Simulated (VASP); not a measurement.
# Cd: single point with PBE

Crystal: Cd.

```
Cd
1.0
     3.00071    0.00000    0.00000
    -1.50036    2.59869    0.00000
     0.00000    0.00000    5.92616
Cd
2
Cartesian
  0.0000 1.7325 1.4815
  1.5004 0.8662 4.4446
```

| Quantity | Value |
| --- | --- |
| Program | VASP 6.6.1 |
| Task | single point |
| Functional | PBE |
| Potentials or basis | VASP PAW PBE potentials, release 64 (Cd) |
| Cutoff | 520 eV |
| k mesh | 12 × 12 × 6 |
| Occupations | methfessel-paxton, width 0.2 eV |
| Spin | no spin polarisation |

```
Pressure               : 0.2 GPa
Band gap on the k mesh : zero (bands 12 and 13 overlap by 4.11 eV)
```

Levels at points of the mesh, in eV from the Fermi level:
```
           k point  band 10  band 11  band 12  band 13  band 14  band 15
(0.00, 0.00, 0.00)    -8.41    -8.35    -3.49    -2.83     9.06    13.19
(0.50, 0.00, 0.00)    -8.11    -1.99    -1.58     1.68     2.70     3.04
(0.00, 0.00, 0.50)    -8.48    -7.04    -7.04     2.90     2.90    14.91
(0.50, 0.00, 0.50)    -8.11    -1.26    -1.26     0.11     0.11     7.38
```

Wall time 36 s on 1 thread of Intel(R) Xeon(R) Platinum 8259CL CPU @ 2.50GHz (Skylake/Cascade Lake) (shared host), peak memory 0.2 GiB.
